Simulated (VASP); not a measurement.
Input of a VASP 6.6.1 run:

INCAR

```
PREC = Accurate
ENCUT = 750
EDIFF = 1E-6
ISMEAR = 0
SIGMA = 0.02
LREAL = False
LASPH = True
NELM = 120
ALGO = Normal
ISIF = 2
LWAVE = False
LCHARG = False
GGA = PS
NBANDS = 12
GGA_COMPAT = False
```

Contents of KPOINTS:

```
regular mesh
0
Gamma
  10 10 10
```

File POSCAR:

```
LiF
1.0
    0.0000000000      2.0039158505      2.0039158505
    2.0039158505      0.0000000000      2.0039158505
    2.0039158505      2.0039158505      0.0000000000
Li F
1 1
Direct
    0.0000000000      0.0000000000      0.0000000000
    0.5000000000      0.5000000000      0.5000000000
```

Potentials or basis: VASP PAW PBE potentials, release 64 (Li_sv, F).

Launch:

```console
$ cat potpaw_PBE.64/Li_sv/POTCAR potpaw_PBE.64/F/POTCAR > POTCAR
$ mpirun -np 1 vasp_std > vasp.out
```

Task: Estimate the pressure.

Result: -0.4 GPa.

Task: Predict the band gap on the k mesh.

Result: 9.04 eV, direct.

Caveat: the PAW data sets were made with another functional, which shifts forces and pressure a little. A k mesh can miss the band edges.

The PBEsol single point behind this (2 atoms in its input) needed 14 s on one MPI rank of Intel Xeon Platinum 8259CL (Skylake/Cascade Lake). The host was shared with other jobs, which can slow a run.
